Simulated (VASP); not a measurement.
# AcSe (Fm-3m) in VASP: notebook

Aim: see how the results for AcSe move with the level of theory and the settings. Levels: PBE, r2SCAN. Tasks: single point.

Everything below comes from runs of VASP 6.6.1. Logs are shortened: lines on timing, memory, paths and dates and some standing lists are left out, and cuts for length are marked.

### 1 The cell of the first run

Symmetry: Fm-3m, No. 225, cubic system. The conventional cell has a = 6.315 Å, b = 6.315 Å, c = 6.315 Å, α = 90.00°, β = 90.00°, γ = 90.00°. Ac (site symmetry m-3m) has 6 Se at 3.16 Å within 4.2 Å. Within 4.2 Å of Se (site symmetry m-3m) lie 6 Ac at 3.16 Å.

### 2 Single point, PBE (31.48 Å³/atom)

INCAR reads:

```
PREC = Accurate ; ENCUT = 520
EDIFF = 1E-6 ; ISMEAR = 0
SIGMA = 0.05 ; LREAL = F
LASPH = T ; NELM = 100
ALGO = Normal ; ISIF = 2
LWAVE = F ; LCHARG = T
GGA = PE ; LELF = T
LVHAR = T ; NBANDS = 16
```

KPOINTS reads:

```
Automatic mesh
0
Gamma
  6 6 6
```

POSCAR reads:

```
AcSe
1.0
    0.0000000000      3.1575600259      3.1575600259
    3.1575600259      0.0000000000      3.1575600259
    3.1575600259      3.1575600259      0.0000000000
Ac Se
1 1
Direct
    0.5000000000      0.5000000000      0.5000000000
    0.0000000000      0.0000000000      0.0000000000
```

Potentials or basis: VASP PAW PBE potentials, release 64 (Ac, Se).

Run with:

```console
$ cat potpaw_PBE.64/Ac/POTCAR potpaw_PBE.64/Se/POTCAR > POTCAR
$ mpirun -np 1 vasp_std > vasp.out
```

OUTCAR:

```text
PREC = Accurate
   ENCUT = 520
   EDIFF = 1E-6
   ISMEAR = 0
   LREAL = F
   LASPH = T
   NELM = 100
   ISIF = 2
   GGA = PE

 ion  position               nearest neighbor table
   1  0.500  0.500  0.500-   2 3.16   2 3.16   2 3.16   2 3.16   2 3.16   2 3.16
   2  0.000  0.000  0.000-   1 3.16   1 3.16   1 3.16   1 3.16   1 3.16   1 3.16

  LATTYP: Found a face centered cubic cell.
 ALAT       =     6.3151200518

  Lattice vectors:

 A1 = (   0.0000000000,   3.1575600259,   3.1575600259)
 A2 = (   3.1575600259,   0.0000000000,   3.1575600259)
 A3 = (   3.1575600259,   3.1575600259,   0.0000000000)

Analysis of symmetry for initial positions (statically):
=====================================================================
 Subroutine PRICEL returns:
 Original cell was already a primitive cell.

 Routine SETGRP: Setting up the symmetry group for a
 face centered cubic supercell.

 Subroutine GETGRP returns: Found 48 space group operations
 (whereof 48 operations were pure point group operations)
 out of a pool of 48 trial point group operations.

The static configuration has the point symmetry O_h .

Analysis of symmetry for dynamics (positions and initial velocities):
=====================================================================
 Subroutine PRICEL returns:
 Original cell was already a primitive cell.

 Routine SETGRP: Setting up the symmetry group for a
 face centered cubic supercell.

 Subroutine GETGRP returns: Found 48 space group operations
 (whereof 48 operations were pure point group operations)
 out of a pool of 48 trial point group operations.

The dynamic configuration has the point symmetry O_h .

 Subroutine INISYM returns: Found 48 space group operations
 (whereof 48 operations are pure point group operations),
 and found     1 'primitive' translations

----------------------------------------------------------------------------------------

                                     Primitive cell

  volume of cell :      62.9629

  direct lattice vectors                    reciprocal lattice vectors
     0.000000000  3.157560026  3.157560026    -0.158350117  0.158350117  0.158350117
     3.157560026  0.000000000  3.157560026     0.158350117 -0.158350117  0.158350117
     3.157560026  3.157560026  0.000000000     0.158350117  0.158350117 -0.158350117

  length of vectors
     4.465464213  4.465464213  4.465464213     0.274270448  0.274270448  0.274270448

  position of ions in fractional coordinates (direct lattice)
     0.500000000  0.500000000  0.500000000
     0.000000000  0.000000000  0.000000000

  ion indices of the primitive-cell ions
   primitive index   ion index
                 1           1
                 2           2

----------------------------------------------------------------------------------------

 KPOINTS: Automatic mesh

Automatic generation of k-mesh.
 Grid dimensions read from file:
 generate k-points for:    6    6    6

 Generating k-lattice:

  Cartesian coordinates                     Fractional coordinates (reciprocal lattice)
    -0.026391686  0.026391686  0.026391686     0.166666667  0.000000000  0.000000000
     0.026391686 -0.026391686  0.026391686     0.000000000  0.166666667  0.000000000
     0.026391686  0.026391686 -0.026391686     0.000000000  0.000000000  0.166666667

  Length of vectors
     0.045711741  0.045711741  0.045711741

  Shift w.r.t. Gamma in fractional coordinates (k-lattice)
     0.000000000  0.000000000  0.000000000

 Subroutine IBZKPT returns following result:
 ===========================================

 Found     16 irreducible k-points:

 Following reciprocal coordinates:
            Coordinates               Weight
  0.000000  0.000000  0.000000      1.000000
  0.166667  0.000000  0.000000      8.000000
  0.333333  0.000000  0.000000      8.000000
  0.500000  0.000000  0.000000      4.000000
  0.166667  0.166667  0.000000      6.000000
  0.333333  0.166667  0.000000     24.000000
[... 8 lines left out ...]
 -0.333333  0.333333  0.166667     24.000000
 -0.333333  0.500000  0.166667     12.000000
   k-points           NKPTS =     16   k-points in BZ     NKDIM =     16   number of bands    NBANDS=     16
   number of dos      NEDOS =    301   number of ions     NIONS =      2
   total plane-waves  NPLWV =  46656
   dimension x,y,z NGX =    36 NGY =   36 NGZ =   36
   dimension x,y,z NGXF=    72 NGYF=   72 NGZF=   72
   ions per type =               1   1
   NGX,Y,Z   is equivalent  to a cutoff of  13.40, 13.40, 13.40 a.u.
   NGXF,Y,Z  is equivalent  to a cutoff of  26.81, 26.81, 26.81 a.u.
 SYSTEM =  unknown system
   PREC   = accura    normal or accurate (medium, high low for compatibility)
   ISTART =      0    job   : 0-new  1-cont  2-samecut
   ICHARG =      2    charge: 1-file 2-atom 10-const
   ISPIN  =      1    spin polarized calculation?
   LNONCOLLINEAR =      F non collinear calculations
   LSORBIT =      F    spin-orbit coupling
   LASPH  =      T    aspherical Exc in radial PAW
   ENCUT  =  520.0 eV  38.22 Ry    6.18 a.u.   8.30  8.30  8.30*2*pi/ulx,y,z
   NELM   =    100;   NELMIN=  2; NELMDL= -5     # of ELM steps
   EDIFF  = 0.1E-05   stopping-criterion for ELM
   LREAL  =      F    real-space projection
   EDIFFG = 0.1E-04   stopping-criterion for IOM
   NSW    =      0    number of steps for IOM
   IBRION =     -1    ionic relax: 0-MD 1-quasi-New 2-CG
   NFREE  =      0    steps in history (QN), initial steepest desc. (CG)
   ISIF   =      2    stress and relaxation
   ISYM   =      2    0-nonsym 1-usesym 2-fastsym
   POTIM  = 0.5000    time-step for ionic-motion
   TEBEG  =    0.0;   TEEND  =   0.0 temperature during run
   PSTRESS=    0.0 pullay stress
   NELECT =      17.0000    total number of electrons
   NUPDOWN=      -1.0000    fix difference up-down
   EMIN   =  10.00;   EMAX   =-10.00  energy-range for DOS
[... 5 lines left out ...]
     AMIX     =   0.40;   BMIX     =  1.00
     AMIX_MAG =   1.60;   BMIX_MAG =  1.00
  volume/ion in A,a.u.               =      31.48       212.45
  Fermi-wavevector in a.u.,A,eV,Ry     =   1.058107  1.999532 15.232948  1.119590
  Thomas-Fermi vector in A             =   2.193404
   LORBIT       =      0    0 simple, 1 ext, 2 COOP (PROOUT), +10 PAW based schemes
   GGA     = PE    functional components
   LHFCALC =     F    Hartree Fock is set to
   AEXX    =    0.0000 exact exchange contribution
   IVDW    =     0    specifies the selected vdW correction
   LEPSILON=     F    determine dielectric tensor
   LRPA    =     F    only Hartree local field effects (RPA)
 non-spin polarized calculation
 Gauss-broadening in eV      SIGMA  =   0.05
  energy-cutoff  :      520.00
  volume of cell :       62.96
 maximum number of plane-waves:      1711
 NGX is ok and might be reduce to    36
   NGX = 17   NGY = 17   NGZ = 17

 number of electron      16.9999999 magnetization

 Free energy of the ion-electron system (eV)
  ---------------------------------------------------
  ext. energy  EPLUGINS =         0.00000000
  ---------------------------------------------------
  free energy    TOTEN  =       -11.31375270 eV

  energy without entropy =      -11.31282179  energy(sigma->0) =      -11.31328725

 E-fermi :   7.0967     XC(G=0):  -9.7394

 val. band max:        7.0498604136   @ k =   0.1667   0.0000   0.0000
 cond. band min:       7.1464812335   @ k =   0.0000   0.0000   0.0000
 fundamental gap:      0.0966208200
 Fermi energy:         7.0967035117

 k-point     1 :       0.0000    0.0000    0.0000
  band No.  band energies     occupation
      1     -29.0618      2.00000
      2      -8.6843      2.00000
      3      -8.6843      2.00000
      4      -8.6843      2.00000
      5      -7.2993      2.00000
      6       3.7101      2.00000
[... 8 lines left out ...]
     15       9.5350      0.00000
     16      12.0820      0.00000

 k-point     2 :       0.1667    0.0000    0.0000
  band No.  band energies     occupation
      1     -29.0556      2.00000
      2      -9.1235      2.00000
      3      -8.6945      2.00000
      4      -8.6945      2.00000
      5      -6.7893      2.00000
      6       2.7739      2.00000
[... 8 lines left out ...]
     15      10.3362      0.00000
     16      11.9712      0.00000

 k-point     3 :       0.3333    0.0000    0.0000
  band No.  band energies     occupation
      1     -29.0430      2.00000
      2      -9.6651      2.00000
      3      -8.7145      2.00000
      4      -8.7145      2.00000
      5      -6.0941      2.00000
      6       1.6055      2.00000
[... 8 lines left out ...]
     15      11.3996      0.00000
     16      11.4008      0.00000

 k-point     4 :       0.5000    0.0000    0.0000
  band No.  band energies     occupation
      1     -29.0368      2.00000
      2      -9.8718      2.00000
      3      -8.7243      2.00000
      4      -8.7243      2.00000
      5      -5.8027      2.00000
      6       1.1446      2.00000
[... 8 lines left out ...]
     15      11.4545      0.00000
     16      11.4545      0.00000
[... 172 lines left out ...]
 k-point    14 :       0.5000    0.3333    0.1667
  band No.  band energies     occupation
      1     -29.0349      2.00000
      2      -9.4992      2.00000
      3      -8.9350      2.00000
      4      -8.8107      2.00000
      5      -6.3736      2.00000
      6       2.0282      2.00000
[... 8 lines left out ...]
     15      11.5353      0.00000
     16      11.6549      0.00000

 k-point    15 :      -0.3333    0.3333    0.1667
  band No.  band energies     occupation
      1     -29.0307      2.00000
      2      -9.4931      2.00000
      3      -8.9985      2.00000
      4      -8.8773      2.00000
      5      -6.3545      2.00000
      6       2.0301      2.00000
[... 8 lines left out ...]
     15      11.7611      0.00000
     16      11.7827      0.00000

 k-point    16 :      -0.3333    0.5000    0.1667
  band No.  band energies     occupation
      1     -29.0288      2.00000
      2      -9.1676      2.00000
      3      -9.1419      2.00000
      4      -8.9981      2.00000
      5      -6.6711      2.00000
      6       2.5635      2.00000
[... 8 lines left out ...]
     15      11.4362      0.00000
     16      11.5371      0.00000

------------------------ aborting loop because EDIFF is reached ----------------------------------------

  FORCE on cell =-STRESS in cart. coord.  units (eV):
  Direction    XX          YY          ZZ          XY          YZ          ZX
  --------------------------------------------------------------------------------------
  -------------------------------------------------------------------------------------
  Total        0.0233565      0.0233565      0.0233565     -0.0000000      0.0000000      0.0000000
  in kB        0.5943390      0.5943390      0.5943390     -0.0000000      0.0000000      0.0000000
  external PRESSURE =       0.5943390 kB  Pullay stress =       0.0000000 kB

 VOLUME and BASIS-vectors are now :
 -----------------------------------------------------------------------------
  energy-cutoff  :      520.00
  volume of cell :       62.96
      direct lattice vectors                 reciprocal lattice vectors
     0.000000000  3.157560026  3.157560026    -0.158350117  0.158350117  0.158350117
     3.157560026  0.000000000  3.157560026     0.158350117 -0.158350117  0.158350117
     3.157560026  3.157560026  0.000000000     0.158350117  0.158350117 -0.158350117

 POSITION                                       TOTAL-FORCE (eV/Angst)
 -----------------------------------------------------------------------------------
      3.15756      3.15756      3.15756        -0.000000      0.000000     -0.000000
      0.00000      0.00000      0.00000         0.000000     -0.000000      0.000000
 -----------------------------------------------------------------------------------
    total drift:                                0.000000      0.000000      0.000000

  FREE ENERGIE OF THE ION-ELECTRON SYSTEM (eV)
  ---------------------------------------------------
  free  energy   TOTEN  =       -11.3137527034 eV

  energy  without entropy=      -11.3128217949  energy(sigma->0) =      -11.31328725
```

Wall time 21 s (1 thread of Intel Xeon Platinum 8488C (Sapphire Rapids), shared host); peak memory 0.21 GiB.

Results:

```
Free energy            : -11.3138 eV
Pressure               : 0.1 GPa
Band gap on the k mesh : zero (an odd number of electrons rules out a gap without spin polarisation)
```

Caveat: spin-orbit coupling is left out, which moves the levels of the heavy elements; an odd number of electrons without spin polarisation forces a metal; a magnetic or distorted state may lie lower.

(Continued in part 2 of 2.)

The gap in the log of VASP goes by the Fermi energy; the results here count the filled bands.